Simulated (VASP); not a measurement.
# Rh (Fm-3m) in VASP: single point with LDA

Aim: the single point of Rh with LDA.

Program: VASP 6.6.1. These are calculated values, not measurements. Logs are shortened: lines on timing, memory, paths and dates and some standing lists are left out, and cuts for length are marked.

## (1) The cell of the first run

Symmetry: Fm-3m, No. 225, cubic system. Conventional cell: a = 4.025 Å, b = 4.025 Å, c = 4.025 Å, α = 90.00°, β = 90.00°, γ = 90.00°. Rh (site symmetry m-3m) has 12 Rh at 2.85 Å within 3.7 Å.

## (2) Single point, LDA

INCAR

```
ALGO     = Normal         # electronic algorithm
EDIFF    = 1E-6           # SCF threshold, eV
ENCUT    = 500            # plane-wave cutoff, eV
GGA_COMPAT= False        
ISIF     = 2              # what is computed and relaxed
ISMEAR   = -1             # smearing method
LASPH    = True           # aspherical terms in the spheres
LCHARG   = False          # write CHGCAR
LREAL    = False          # projectors in reciprocal space
LWAVE    = False          # write WAVECAR
NBANDS   = 14             # bands
NELM     = 120            # most SCF steps
PREC     = Accurate       # precision mode
SIGMA    = 0.1            # smearing width, eV
```

KPOINTS

```
k-points
0
Gamma
  12 12 12
```

POSCAR

```
Rh
1.0
    0.0000000000      2.0124788800      2.0124788800
    2.0124788800      0.0000000000      2.0124788800
    2.0124788800      2.0124788800      0.0000000000
Rh
1
Direct
    0.0000000000      0.0000000000      0.0000000000
```

Potentials or basis: VASP PAW LDA potentials, release 64 (Rh_pv).

Launch:

```
$ cat potpaw_LDA.64/Rh_pv/POTCAR > POTCAR
$ mpirun -np 1 vasp_std > vasp.out
```

OUTCAR:

```text
EDIFF = 1E-6
   ENCUT = 500
   ISIF = 2
   ISMEAR = -1
   LASPH = True
   LREAL = False
   NELM = 120
   PREC = Accurate

 ion  position               nearest neighbor table
   1  0.000  0.000  0.000-

  LATTYP: Found a face centered cubic cell.
 ALAT       =     4.0249577600

  Lattice vectors:

 A1 = (   0.0000000000,   2.0124788800,   2.0124788800)
 A2 = (   2.0124788800,   0.0000000000,   2.0124788800)
 A3 = (   2.0124788800,   2.0124788800,   0.0000000000)

Analysis of symmetry for initial positions (statically):
=====================================================================
 Subroutine PRICEL returns:
 Original cell was already a primitive cell.

 Routine SETGRP: Setting up the symmetry group for a
 face centered cubic supercell.

 Subroutine GETGRP returns: Found 48 space group operations
 (whereof 48 operations were pure point group operations)
 out of a pool of 48 trial point group operations.

The static configuration has the point symmetry O_h .

Analysis of symmetry for dynamics (positions and initial velocities):
=====================================================================
 Subroutine PRICEL returns:
 Original cell was already a primitive cell.

 Routine SETGRP: Setting up the symmetry group for a
 face centered cubic supercell.

 Subroutine GETGRP returns: Found 48 space group operations
 (whereof 48 operations were pure point group operations)
 out of a pool of 48 trial point group operations.

The dynamic configuration has the point symmetry O_h .

 Subroutine INISYM returns: Found 48 space group operations
 (whereof 48 operations are pure point group operations),
 and found     1 'primitive' translations

----------------------------------------------------------------------------------------

                                     Primitive cell

  volume of cell :      16.3014

  direct lattice vectors                    reciprocal lattice vectors
     0.000000000  2.012478880  2.012478880    -0.248449812  0.248449812  0.248449812
     2.012478880  0.000000000  2.012478880     0.248449812 -0.248449812  0.248449812
     2.012478880  2.012478880  0.000000000     0.248449812  0.248449812 -0.248449812

  length of vectors
     2.846074926  2.846074926  2.846074926     0.430327698  0.430327698  0.430327698

  position of ions in fractional coordinates (direct lattice)
     0.000000000  0.000000000  0.000000000

  ion indices of the primitive-cell ions
   primitive index   ion index
[... 80 lines left out ...]
   ISYM   =      2    0-nonsym 1-usesym 2-fastsym
   POTIM  = 0.5000    time-step for ionic-motion
   TEBEG  =    0.0;   TEEND  =   0.0 temperature during run
   PSTRESS=    0.0 pullay stress
   NELECT =      15.0000    total number of electrons
   NUPDOWN=      -1.0000    fix difference up-down
   EMIN   =  10.00;   EMAX   =-10.00  energy-range for DOS
   EFERMI =   0.00;   METHOD = LEGACY
   ISMEAR =    -1;   SIGMA  =   0.10  broadening in eV -4-tet -1-fermi 0-gaus
   EFERMI_NEDOS =   21; number of points for ismear=-14 and -15
   IALGO  =     38    algorithm
   IMIX   =      4    mixing-type and parameters
     AMIX     =   0.40;   BMIX     =  1.00
     AMIX_MAG =   1.60;   BMIX_MAG =  1.00
  volume/ion in A,a.u.               =      16.30       110.01
  Fermi-wavevector in a.u.,A,eV,Ry     =   1.592321  3.009050 34.497378  2.535486
  Thomas-Fermi vector in A             =   2.690724
   LORBIT       =      0    0 simple, 1 ext, 2 COOP (PROOUT), +10 PAW based schemes
   GGA     = CA    functional components
   LHFCALC =     F    Hartree Fock is set to
   AEXX    =    0.0000 exact exchange contribution
   IVDW    =     0    specifies the selected vdW correction
   LEPSILON=     F    determine dielectric tensor
   LRPA    =     F    only Hartree local field effects (RPA)
 non-spin polarized calculation
  energy-cutoff  :      500.00
  volume of cell :       16.30
 maximum number of plane-waves:       432
 NGX is ok and might be reduce to    24
   NGX = 11   NGY = 11   NGZ = 11

 number of electron      14.9999999 magnetization

 Free energy of the ion-electron system (eV)
  ---------------------------------------------------
  ext. energy  EPLUGINS =         0.00000000
  ---------------------------------------------------
  free energy    TOTEN  =        -8.26245387 eV

  energy without entropy =       -8.20294596  energy(sigma->0) =       -8.23269992

 E-fermi :   8.7936     XC(G=0): -13.2947

 val. band max:        8.7548761281   @ k =   0.3333   0.0833   0.0000
 cond. band min:       8.8115017891   @ k =   0.4167   0.0000   0.0000
 fundamental gap:      0.0566256610
 Fermi energy:         8.7936213513

 k-point     1 :       0.0000    0.0000    0.0000
  band No.  band energies     occupation
      1     -37.0695      2.00000
      2     -37.0695      2.00000
      3     -37.0695      2.00000
      4       1.9935      2.00000
      5       6.4250      2.00000
      6       6.4250      2.00000
      7       6.4250      2.00000
      8       8.0472      1.99885
      9       8.0472      1.99885
     10      24.7666      0.00000
     11      29.2222      0.00000
     12      29.2222      0.00000
     13      29.2222      0.00000
     14      29.6272      0.00000
[... 377 lines left out ...]
      1     -37.4398      2.00000
      2     -37.2015      2.00000
      3     -37.1432      2.00000
      4       4.5412      2.00000
      5       5.9582      2.00000
      6       6.9182      2.00000
      7       7.2350      2.00000
      8       9.0002      0.22489
      9      12.3859      0.00000
     10      16.0314      0.00000
     11      23.7025      0.00000
     12      26.3758      0.00000
     13      27.3504      0.00000
     14      29.6291      0.00000

 [... further k-points ...]

------------------------ aborting loop because EDIFF is reached ----------------------------------------

  FORCE on cell =-STRESS in cart. coord.  units (eV):
  Direction    XX          YY          ZZ          XY          YZ          ZX
  --------------------------------------------------------------------------------------
  -------------------------------------------------------------------------------------
  Total       -3.8447337     -3.8447337     -3.8447337      0.0000000      0.0000000     -0.0000000
  in kB     -377.8790829   -377.8790829   -377.8790829      0.0000000      0.0000000     -0.0000000
  external PRESSURE =    -377.8790829 kB  Pullay stress =       0.0000000 kB

 VOLUME and BASIS-vectors are now :
 -----------------------------------------------------------------------------
  energy-cutoff  :      500.00
  volume of cell :       16.30
      direct lattice vectors                 reciprocal lattice vectors
     0.000000000  2.012478880  2.012478880    -0.248449812  0.248449812  0.248449812
     2.012478880  0.000000000  2.012478880     0.248449812 -0.248449812  0.248449812
     2.012478880  2.012478880  0.000000000     0.248449812  0.248449812 -0.248449812

 POSITION                                       TOTAL-FORCE (eV/Angst)
 -----------------------------------------------------------------------------------
      0.00000      0.00000      0.00000         0.000000      0.000000      0.000000
 -----------------------------------------------------------------------------------
    total drift:                               -0.000000      0.000000      0.000000

  FREE ENERGIE OF THE ION-ELECTRON SYSTEM (eV)
  ---------------------------------------------------
  free  energy   TOTEN  =        -8.2624538684 eV

  energy  without entropy=       -8.2029459617  energy(sigma->0) =       -8.23269992
```

OSZICAR:

```text
N       E                     dE             d eps       ncg     rms          rms(c)
DAV:   1     0.117942483645E+03    0.11794E+03   -0.84595E+03  2022   0.107E+03
DAV:   2    -0.724734752392E+01   -0.12519E+03   -0.11977E+03  2214   0.331E+02
DAV:   3    -0.884028575330E+01   -0.15929E+01   -0.15900E+01  2496   0.412E+01
DAV:   4    -0.884757883796E+01   -0.72931E-02   -0.72921E-02  2358   0.285E+00
DAV:   5    -0.884765967866E+01   -0.80841E-04   -0.80831E-04  2532   0.274E-01    0.715E+00
DAV:   6    -0.827351221053E+01    0.57415E+00   -0.11539E+00  2310   0.142E+01    0.201E+00
DAV:   7    -0.826655427133E+01    0.69579E-02   -0.28292E-02  2358   0.133E+00    0.114E+00
DAV:   8    -0.826245915103E+01    0.40951E-02   -0.30987E-03  2358   0.753E-01    0.344E-02
DAV:   9    -0.826245050351E+01    0.86475E-05   -0.85242E-05  2424   0.122E-01    0.173E-02
DAV:  10    -0.826245409597E+01   -0.35925E-05   -0.43458E-06  2298   0.258E-02    0.545E-03
DAV:  11    -0.826245386844E+01    0.22752E-06   -0.11836E-07  1266   0.447E-03
   1 F= -.82624539E+01 E0= -.82326999E+01  d E =-.595079E-01
```

It took 26 s on 1 thread of Intel Xeon 8259CL, shared host; peak memory 0.13 GiB.

Results:

```
Free energy : -8.2625 eV
Pressure    : -37.8 GPa
```

Levels at points of the mesh, in eV from the Fermi level:
```csv
k point,band 5,band 6,band 7,band 8,band 9,band 10
"(0.00, 0.00, 0.00)",-2.37,-2.37,-2.37,-0.75,-0.75,15.97
"(0.50, 0.00, 0.00)",-2.40,-2.40,0.44,0.44,0.94,7.02
"(0.50, 0.50, 0.00)",-4.60,0.42,0.74,0.74,3.08,10.25
```
